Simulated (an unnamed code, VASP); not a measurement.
**Mg2Br3 in VASP and in the unnamed code**

File INCAR:

```
  ALGO = Normal
  EDIFF = 1E-7
  EDIFFG = -0.01
  ENCUT = 600
  GGA = PE
  IBRION = 2
  ISIF = 3
  ISMEAR = 0
  LASPH = T
  LCHARG = F
  LREAL = F
  LWAVE = F
  NELM = 100
  NSW = 100
  PREC = Accurate
  SIGMA = 0.1
```

The input KPOINTS:

```
k-points
0
Gamma
  12 12 4
```

File POSCAR:

```
Mg2Br3
1.0
    4.1367059640      0.0000000000      0.0000000000
   -2.0683529820      3.5824924529      0.0000000000
    0.0000000000      0.0000000000     10.1999848014
Mg Br
2 3
Direct
    0.3333333333      0.6666666667      0.1746829468
    0.6666666667      0.3333333333      0.8253170532
    0.0000000000      0.0000000000      0.0000000000
    0.3333333333      0.6666666667      0.6927577882
    0.6666666667      0.3333333333      0.3072422118
```

Input for the unnamed code:

```yaml
crystal:
  lattice:
    - [4.136705964, 0.0, 0.0]
    - [-2.068352982, 3.5824924529, 0.0]
    - [0.0, 0.0, 10.1999848014]
  atoms:
    - { symbol: Mg, position: [0.3333333333, 0.6666666667, 0.1746829468] }
    - { symbol: Mg, position: [0.6666666667, 0.3333333333, 0.8253170532] }
    - { symbol: Br, position: [0.0, 0.0, 0.0] }
    - { symbol: Br, position: [0.3333333333, 0.6666666667, 0.6927577882] }
    - { symbol: Br, position: [0.6666666667, 0.3333333333, 0.3072422118] }
basis:
  ecutwfc: 420
kpoints:
  mp_grid: { grid: [12, 12, 4] }
hamiltonian:
  xc: pbe
scf:
  occupations: { method: gaussian, width: 0.1 }
output:
  forces: true
  stress: true
  eigenvalues: true
relax:
  adjacent_minimum: "off"
  f_tol: 0.01
  max_steps: 80
  cell: { stress_tol: 0.05 }
```

Alike in both runs: task relaxation of cell and atoms; functional PBE; k mesh 12 × 12 × 4; occupations gaussian, width 0.1 eV; no spin polarisation.

|  | VASP | unnamed code |
| --- | --- | --- |
| version | VASP 6.6.1 | unnamed code |
| potentials or method | VASP PAW PBE potentials, release 64 (Mg, Br) | scalar-relativistic, plane waves, PAW |
| plane-wave cutoff (eV) | 600 | 420 |
| valence electrons in the cell | 25 | 41 |

The unnamed code gave:

```
gap on the k mesh at the Fermi level, each at its own relaxed structure (eV)  : none
relaxed volume (Å³/atom)                                                      : 30.68
relaxed length of the cell vector where the two differ most in proportion (Å) : 10.471
```

Q: Estimate VASP's values.

A: gap on the k mesh at the Fermi level, each at its own relaxed structure (eV): none; relaxed volume (Å³/atom): 30.17; relaxed length of the cell vector where the two differ most in proportion (Å): 10.304.

A gap of «none» marks a metal or a gap that the smearing closes. VASP's potentials hold 25 valence electrons a cell and the unnamed code's 41, so a difference there can come from the potentials and not from the codes.

Time and hardware:

- unnamed code: 56 s of wall time on 1 thread of an Intel Xeon Platinum 8581C (Emerald Rapids), started by `dft run input.yaml --threads 1 --pin off --max-ram 2560MiB --backend cpu --events-out ev --progress --plain --runs-dir out`.

Each time is that of a single run on a shared host, so it is rough. The unnamed code's time covers its whole relaxation, of 7 steps. The unnamed code was a development build.
